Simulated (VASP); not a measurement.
ScPd3, 4 atoms in the cell. It takes space group Pm-3m (No. 221, cubic). The conventional cell has a = 3.950 Å, b = 3.950 Å, c = 3.950 Å, α = 90.00°, β = 90.00°, γ = 90.00°. Sc (site symmetry m-3m) has 12 Pd at 2.79 Å within 3.7 Å. Pd (site symmetry 4/mmm) has 4 Sc at 2.79 Å and 8 Pd at 2.79 Å within 3.7 Å. 

```yaml
Program: VASP 6.6.1
Task: single point
Functional: r2SCAN
Potentials_or_basis: VASP PAW PBE potentials, release 64 (Sc_sv, Pd)
Cutoff: 520 eV
k_mesh: 9 × 9 × 9
Occupations: fermi-dirac, width 0.1 eV
Spin: no spin polarisation
Dipole_correction: no
Further_INCAR_settings: ALGO = Normal; EDIFF = 1e-06; NBANDS = 28
```

Potentials or basis: VASP PAW PBE potentials, release 64 (Sc_sv, Pd).

Launch:

```console
$ cat potpaw_PBE.64/Sc_sv/POTCAR potpaw_PBE.64/Pd/POTCAR > POTCAR
$ cp INCAR.step1 INCAR
$ mpirun -np 1 vasp_std > vasp.out
$ cp INCAR.step2 INCAR
$ mpirun -np 1 vasp_std > vasp.out
```

Hardware: 1 thread of Intel(R) Xeon(R) 6975P-C (Granite Rapids), on a shared host.

Task: How long does it take, and how much memory?

Result: It took 86 s on 1 thread of Intel(R) Xeon(R) 6975P-C (Granite Rapids), on a shared host, peak memory 0.2 GiB. Counts: k points 35.
